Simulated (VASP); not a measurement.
# ZnGeP2 (I-42d) in VASP: notebook, part 2 of 3

VASP 6.6.1. The steps go on from the part before.

## (3) Relaxation of cell and atoms, PBE

Input file INCAR:

```
ALGO = Normal ; EDIFF = 1E-7
EDIFFG = -0.005 ; ENCUT = 500
GGA = PE ; GGA_COMPAT = F
IBRION = 2 ; ISIF = 3
ISMEAR = -1 ; LASPH = T
LCHARG = F ; LREAL = F
LWAVE = F ; NELM = 120
NELMIN = 4 ; NSW = 80
PREC = Accurate ; SIGMA = 0.02
```

Input file KPOINTS:

```
k-points
0
Gamma
  6 6 6
```

Input file POSCAR:

```
ZnGeP2
1.0
   -2.7212385976      2.7212385976      5.3647668951
    2.7212385976     -2.7212385976      5.3647668951
    2.7212385976      2.7212385976     -5.3647668951
Zn Ge P
2 2 4
Direct
    0.7500000000      0.2500000000      0.5000000000
    0.0000000000      0.0000000000      0.0000000000
    0.2500000000      0.7500000000      0.5000000000
    0.5000000000      0.5000000000      0.0000000000
    0.1295625000      0.6250000000      0.0045625000
    0.8750000000      0.8704375000      0.4954375000
    0.3750000000      0.3795625000      0.5045625000
    0.6204375000      0.1250000000      0.9954375000
```

Potentials or basis: VASP PAW PBE potentials, release 64 (Zn, Ge_d, P).

The run is started by

```bash
$ cat potpaw_PBE.64/Zn/POTCAR potpaw_PBE.64/Ge_d/POTCAR potpaw_PBE.64/P/POTCAR > POTCAR
$ mpirun -np 1 vasp_std > vasp.out
```

OUTCAR:

```text
EDIFF = 1E-7
   EDIFFG = -0.005
   ENCUT = 500
   GGA = PE
   IBRION = 2
   ISIF = 3
   ISMEAR = -1
   LASPH = T
   LREAL = F
   NELM = 120
   NELMIN = 4
   NSW = 80
   PREC = Accurate

 ion  position               nearest neighbor table
   1  0.750  0.250  0.500-   5 2.36   6 2.36   7 2.36   8 2.36
   2  0.000  0.000  0.000-   7 2.36   5 2.36   8 2.36   6 2.36
   3  0.250  0.750  0.500-   5 2.33   8 2.33   7 2.33   6 2.33
   4  0.500  0.500  0.000-   6 2.33   7 2.33   5 2.33   8 2.33
   5  0.130  0.625  0.005-   3 2.33   4 2.33   2 2.36   1 2.36
   6  0.875  0.870  0.495-   4 2.33   3 2.33   1 2.36   2 2.36
   7  0.375  0.380  0.505-   4 2.33   3 2.33   1 2.36   2 2.36
   8  0.620  0.125  0.995-   3 2.33   4 2.33   2 2.36   1 2.36

  LATTYP: Found a body centered tetragonal cell.
 ALAT       =     5.4424771952
 C/A-ratio  =     1.9714430406

  Lattice vectors:

 A1 = (  -2.7212385976,   2.7212385976,   5.3647668951)
 A2 = (   2.7212385976,  -2.7212385976,   5.3647668951)
 A3 = (   2.7212385976,   2.7212385976,  -5.3647668951)

Analysis of symmetry for initial positions (statically):
[... 193 lines left out ...]
  --------------------------------------------------------------------------------------
  -------------------------------------------------------------------------------------
  Total        2.5849570      2.5849570      2.4973041      0.0000000     -0.0000000      0.0000000
  in kB       26.0627243     26.0627243     25.1789680      0.0000000     -0.0000000      0.0000000
  external PRESSURE =      25.7681389 kB  Pullay stress =       0.0000000 kB
[... 155 lines left out ...]
--------------------------------------- Ionic step        5  -------------------------------------------

 number of electron      71.9999990 magnetization

 Free energy of the ion-electron system (eV)
  ---------------------------------------------------
  ext. energy  EPLUGINS =         0.00000000
  ---------------------------------------------------
  free energy    TOTEN  =       -34.55875198 eV

  energy without entropy =      -34.55875198  energy(sigma->0) =      -34.55875198

 E-fermi :   4.4705     XC(G=0):  -9.7306

 val. band max:        4.0961757222   @ k =   0.0000   0.0000   0.0000
 cond. band min:       5.2547344899   @ k =   0.5000   0.5000  -0.0000
 fundamental gap:      1.1585587678
 Fermi energy:         4.4705373327

 k-point     1 :       0.0000    0.0000    0.0000
  band No.  band energies     occupation
      1     -20.7229      2.00000
      2     -20.7211      2.00000
      3     -20.7211      2.00000
      4     -20.7175      2.00000
      5     -20.7117      2.00000
      6     -20.7117      2.00000
[... 1093 lines left out ...]
     42       7.5004      0.00000
     43       7.7377      0.00000

 [... further k-points ...]

------------------------ aborting loop because EDIFF is reached ----------------------------------------

  FORCE on cell =-STRESS in cart. coord.  units (eV):
  Direction    XX          YY          ZZ          XY          YZ          ZX
  --------------------------------------------------------------------------------------
  -------------------------------------------------------------------------------------
  Total        0.0030498      0.0030498      0.0068973      0.0000000     -0.0000000      0.0000000
  in kB        0.0298015      0.0298015      0.0673981      0.0000000     -0.0000000      0.0000000
  external PRESSURE =       0.0423337 kB  Pullay stress =       0.0000000 kB
[... 23 lines left out ...]
  FREE ENERGIE OF THE ION-ELECTRON SYSTEM (eV)
  ---------------------------------------------------
  free  energy   TOTEN  =       -34.5587519785 eV

  energy  without entropy=      -34.5587519785  energy(sigma->0) =      -34.55875198

 reached required accuracy - stopping structural energy minimisation
```

OSZICAR:

```text
N       E                     dE             d eps       ncg     rms          rms(c)
DAV:   1     0.667815251695E+03    0.66782E+03   -0.33119E+04  3089   0.302E+03
[... 53 lines left out ...]
DAV:   2    -0.345588156739E+02    0.27486E-03   -0.10191E-03  3088   0.556E-01    0.535E-02
DAV:   3    -0.345587643046E+02    0.51369E-04   -0.61999E-05  3468   0.937E-02    0.246E-02
DAV:   4    -0.345587514391E+02    0.12866E-04   -0.20350E-05  3281   0.289E-02    0.688E-03
DAV:   5    -0.345587514692E+02   -0.30137E-07   -0.17997E-06  3112   0.154E-02    0.465E-03
DAV:   6    -0.345587519038E+02   -0.43458E-06   -0.74351E-07  2664   0.662E-03    0.126E-03
DAV:   7    -0.345587520055E+02   -0.10164E-06   -0.34744E-08  1424   0.276E-03    0.324E-04
DAV:   8    -0.345587519785E+02    0.26967E-07   -0.31087E-08  1395   0.176E-03
   5 F= -.34558752E+02 E0= -.34558752E+02  d E =-.205763E-04
```

CONTCAR:

```text
ZnGeP2
   1.00000000000000
    -2.7501103062192929    2.7501103062192929    5.4198183330395917
     2.7501103062192929   -2.7501103062192929    5.4198183330395917
     2.7501103062192929    2.7501103062192929   -5.4198183330395917
  Zn              Ge              P
     2     2     4
Direct
     0.7500000000000000    0.2500000000000000    0.5000000000000000
     1.0000000000000000    0.0000000000000000    0.0000000000000000
     0.2500000000000000    0.7500000000000000    0.5000000000000000
     0.5000000000000000    0.5000000000000000    0.0000000000000000
     0.1289259725447122    0.6250000000000000    0.0039259725447121
     0.8750000000000000    0.8710740274552878    0.4960740274552879
     0.3750000000000000    0.3789259725447121    0.5039259725447122
     0.6210740274552878    0.1250000000000000    0.9960740274552878

  0.00000000E+00  0.00000000E+00  0.00000000E+00
  0.00000000E+00  0.00000000E+00  0.00000000E+00
  0.00000000E+00  0.00000000E+00  0.00000000E+00
  0.00000000E+00  0.00000000E+00  0.00000000E+00
  0.00000000E+00  0.00000000E+00  0.00000000E+00
  0.00000000E+00  0.00000000E+00  0.00000000E+00
  0.00000000E+00  0.00000000E+00  0.00000000E+00
  0.00000000E+00  0.00000000E+00  0.00000000E+00
```

Run time: 7.1 min. Hardware: 1 thread of Intel Xeon 6975P-C (Granite Rapids), shared host; peak memory 0.44 GiB.

What came out:

| Item | Value |
| --- | --- |
| Free energy | -34.5588 eV |
| Relaxed volume | 20.50 Å³/atom |
| Relaxed cell | a = 6.671 Å, b = 6.671 Å, c = 6.671 Å, α = 131.31°, β = 131.31°, γ = 71.33° |
| Space group after relaxing (to 0.1 Å) | I-42d (No. 122) |
| Energy gained by relaxing | 5.0 meV/atom |
| Ionic steps | 5 |
| Pressure after relaxing | 0.0 GPa |
| Largest force after relaxing | 0.004 eV/Å |
| Band gap on the k mesh | 1.16 eV (least direct gap 1.19 eV) |

Forces in eV/Å, atoms in the order of the input:
```
Zn   0.000  0.000  0.000
Zn   0.000  0.000  0.000
Ge   0.000  0.000  0.000
Ge   0.000  0.000  0.000
P    0.000 -0.004  0.000
P    0.004  0.000  0.000
P   -0.004  0.000  0.000
P    0.000  0.004  0.000
```

The path:
| step | energy change (eV) | largest force (eV/Å) | pressure (GPa) | volume (Å³) |
| --- | --- | --- | --- | --- |
| 1 | 0.0000 | 0.0949 | 2.58 | 158.91 |
| 2 | -0.0320 | 0.0293 | -1.07 | 166.37 |
| 3 | -0.0402 | 0.0072 | 0.00 | 163.98 |
| 4 | -0.0401 | 0.0056 | -0.04 | 164.08 |
| 5 | -0.0402 | 0.0040 | 0.00 | 163.96 |

Final structure:
```yaml
crystal:
  lattice:
    - [-2.75011, 2.75011, 5.41982]
    - [2.75011, -2.75011, 5.41982]
    - [2.75011, 2.75011, -5.41982]
  atoms:
    - { symbol: Zn, position: [0.75000, 0.25000, 0.50000] }
    - { symbol: Zn, position: [0.00000, 0.00000, 0.00000] }
    - { symbol: Ge, position: [0.25000, 0.75000, 0.50000] }
    - { symbol: Ge, position: [0.50000, 0.50000, 0.00000] }
    - { symbol: P, position: [0.12893, 0.62500, 0.00393] }
    - { symbol: P, position: [0.87500, 0.87107, 0.49607] }
    - { symbol: P, position: [0.37500, 0.37893, 0.50393] }
    - { symbol: P, position: [0.62107, 0.12500, 0.99607] }
```

A k mesh can miss the band edges.

## (4) Single point, PBE

This run uses another cell than the first one, of 20.50 Å³/atom.

Input file INCAR:

```
SYSTEM = ZnGeP2
  PREC = Accurate
  ENCUT = 500
  EDIFF = 1E-6
  ISMEAR = -1
  SIGMA = 0.02
  LREAL = .False.
  LASPH = .True.
  NELM = 120
  ALGO = Normal
  ISIF = 2
  LWAVE = .False.
  LCHARG = .True.
  GGA = PE
  LELF = .True.
  LVHAR = .True.
  NBANDS = 46
  GGA_COMPAT = .False.
```

Input file KPOINTS:

```
regular mesh
0
Gamma
  6 6 6
  0 0 0
```

Input file POSCAR:

```
ZnGeP2
1.0
   -2.7499553847      2.7499553847      5.4216678550
    2.7499553847     -2.7499553847      5.4216678550
    2.7499553847      2.7499553847     -5.4216678550
Zn Ge P
2 2 4
Direct
    0.7500000000      0.2500000000      0.5000000000
    0.0000000000      0.0000000000      0.0000000000
    0.2500000000      0.7500000000      0.5000000000
    0.5000000000      0.5000000000      0.0000000000
    0.1283570628      0.6250000000      0.0033570628
    0.8750000000      0.8716429372      0.4966429372
    0.3750000000      0.3783570628      0.5033570628
    0.6216429372      0.1250000000      0.9966429372
```

Potentials or basis: VASP PAW PBE potentials, release 64 (Zn, Ge_d, P).

The run is started by

```bash
$ cat potpaw_PBE.64/Zn/POTCAR potpaw_PBE.64/Ge_d/POTCAR potpaw_PBE.64/P/POTCAR > POTCAR
$ mpirun -np 1 vasp_std > vasp.out
```

OUTCAR:

```text
SYSTEM = ZnGeP2
   PREC = Accurate
   ENCUT = 500
   EDIFF = 1E-6
   ISMEAR = -1
   LREAL = .False.
   LASPH = .True.
   NELM = 120
   ISIF = 2
   GGA = PE

 ion  position               nearest neighbor table
   1  0.750  0.250  0.500-   6 2.38   7 2.38   8 2.38   5 2.38
   2  0.000  0.000  0.000-   5 2.38   8 2.38   6 2.38   7 2.38
   3  0.250  0.750  0.500-   5 2.36   6 2.36   7 2.36   8 2.36
   4  0.500  0.500  0.000-   5 2.36   6 2.36   7 2.36   8 2.36
   5  0.128  0.625  0.003-   3 2.36   4 2.36   2 2.38   1 2.38
   6  0.875  0.872  0.497-   3 2.36   4 2.36   2 2.38   1 2.38
   7  0.375  0.378  0.503-   3 2.36   4 2.36   1 2.38   2 2.38
   8  0.622  0.125  0.997-   3 2.36   4 2.36   1 2.38   2 2.38

  LATTYP: Found a body centered tetragonal cell.
 ALAT       =     5.4999107694
 C/A-ratio  =     1.9715475695

  Lattice vectors:

 A1 = (  -2.7499553847,   2.7499553847,   5.4216678550)
 A2 = (   2.7499553847,  -2.7499553847,   5.4216678550)
 A3 = (   2.7499553847,   2.7499553847,  -5.4216678550)

Analysis of symmetry for initial positions (statically):
=====================================================================
 Subroutine PRICEL returns:
 Original cell was already a primitive cell.

 Routine SETGRP: Setting up the symmetry group for a
 body centered tetragonal supercell.

 Subroutine GETGRP returns: Found  8 space group operations
 (whereof  4 operations were pure point group operations)
 out of a pool of 16 trial point group operations.

The static configuration has the point symmetry S_4 .
 The point group associated with its full space group is D_2d.

Analysis of symmetry for dynamics (positions and initial velocities):
=====================================================================
 Subroutine PRICEL returns:
 Original cell was already a primitive cell.

[... 142 lines left out ...]
  Fermi-wavevector in a.u.,A,eV,Ry     =   1.244240  2.351273 21.063641  1.548134
  Thomas-Fermi vector in A             =   2.378516
   LORBIT       =      0    0 simple, 1 ext, 2 COOP (PROOUT), +10 PAW based schemes
   GGA     = PE    functional components
   LHFCALC =     F    Hartree Fock is set to
   AEXX    =    0.0000 exact exchange contribution
   IVDW    =     0    specifies the selected vdW correction
   LEPSILON=     F    determine dielectric tensor
   LRPA    =     F    only Hartree local field effects (RPA)
 non-spin polarized calculation
  energy-cutoff  :      500.00
  volume of cell :      164.00
 maximum number of plane-waves:      4184
 NGX is ok and might be reduce to    50

 number of electron      72.0000031 magnetization

 Free energy of the ion-electron system (eV)
  ---------------------------------------------------
  ext. energy  EPLUGINS =         0.00000000
  ---------------------------------------------------
  free energy    TOTEN  =       -34.56046551 eV

  energy without entropy =      -34.56046551  energy(sigma->0) =      -34.56046551

 E-fermi :   4.5589     XC(G=0):  -9.7298

 val. band max:        4.0968348629   @ k =   0.0000   0.0000   0.0000
 cond. band min:       5.2461985504   @ k =   0.5000   0.5000   0.0000
 fundamental gap:      1.1493636875
 Fermi energy:         4.5589139969

 k-point     1 :       0.0000    0.0000    0.0000
  band No.  band energies     occupation
      1     -20.7234      2.00000
      2     -20.7217      2.00000
      3     -20.7217      2.00000
      4     -20.7181      2.00000
      5     -20.7123      2.00000
      6     -20.7123      2.00000
[... 1165 lines left out ...]
     45       8.5733      0.00000
     46       9.0711      0.00000

 [... further k-points ...]

------------------------ aborting loop because EDIFF is reached ----------------------------------------

  FORCE on cell =-STRESS in cart. coord.  units (eV):
  Direction    XX          YY          ZZ          XY          YZ          ZX
  --------------------------------------------------------------------------------------
  -------------------------------------------------------------------------------------
  Total       -0.0189408     -0.0189408     -0.0110726      0.0000000      0.0000000      0.0000000
  in kB       -0.1850397     -0.1850397     -0.1081721      0.0000000      0.0000000      0.0000000
  external PRESSURE =      -0.1594171 kB  Pullay stress =       0.0000000 kB

 VOLUME and BASIS-vectors are now :
 -----------------------------------------------------------------------------
  energy-cutoff  :      500.00
  volume of cell :      164.00
      direct lattice vectors                 reciprocal lattice vectors
    -2.749955385  2.749955385  5.421667855     0.000000000  0.181821132  0.092222544
     2.749955385 -2.749955385  5.421667855     0.181821132  0.000000000  0.092222544
     2.749955385  2.749955385 -5.421667855     0.181821132  0.181821132  0.000000000

 POSITION                                       TOTAL-FORCE (eV/Angst)
 -----------------------------------------------------------------------------------
      0.00000      2.74996      2.71083        -0.000000      0.000000     -0.000000
      0.00000      0.00000      0.00000        -0.000000      0.000000     -0.000000
      2.74996      0.00000      2.71083        -0.000000      0.000000      0.000000
      0.00000      0.00000      5.42167        -0.000000      0.000000      0.000000
      1.37498     -1.35651      4.06625        -0.000000      0.029660      0.000000
      1.35651      1.37498      6.77708        -0.029660      0.000000     -0.000000
      1.39344      1.37498      1.35542         0.029660      0.000000      0.000000
      1.37498      4.10647     -1.35542        -0.000000     -0.029660     -0.000000
 -----------------------------------------------------------------------------------
    total drift:                               -0.000005     -0.000005     -0.000007

  FREE ENERGIE OF THE ION-ELECTRON SYSTEM (eV)
  ---------------------------------------------------
  free  energy   TOTEN  =       -34.5604655053 eV

  energy  without entropy=      -34.5604655053  energy(sigma->0) =      -34.56046551
```

Wall time 6.6 min (1 thread of Oxide Virtual Turin-like, shared host); peak memory 0.42 GiB.

What came out:

```yaml
Free_energy: -34.5605 eV
Pressure: 0.0 GPa
Largest_force: 0.030 eV/Å
Band_gap_on_the_k_mesh: 1.15 eV (least direct gap 1.19 eV)
```

Forces on the atoms (eV/Å):
```
Zn   0.000  0.000  0.000
Zn   0.000  0.000  0.000
Ge   0.000  0.000  0.000
Ge   0.000  0.000  0.000
P    0.000  0.030  0.000
P   -0.030  0.000  0.000
P    0.030  0.000  0.000
P    0.000 -0.030  0.000
```

A k mesh can miss the band edges.

(Part 2 of 3 ends here.)
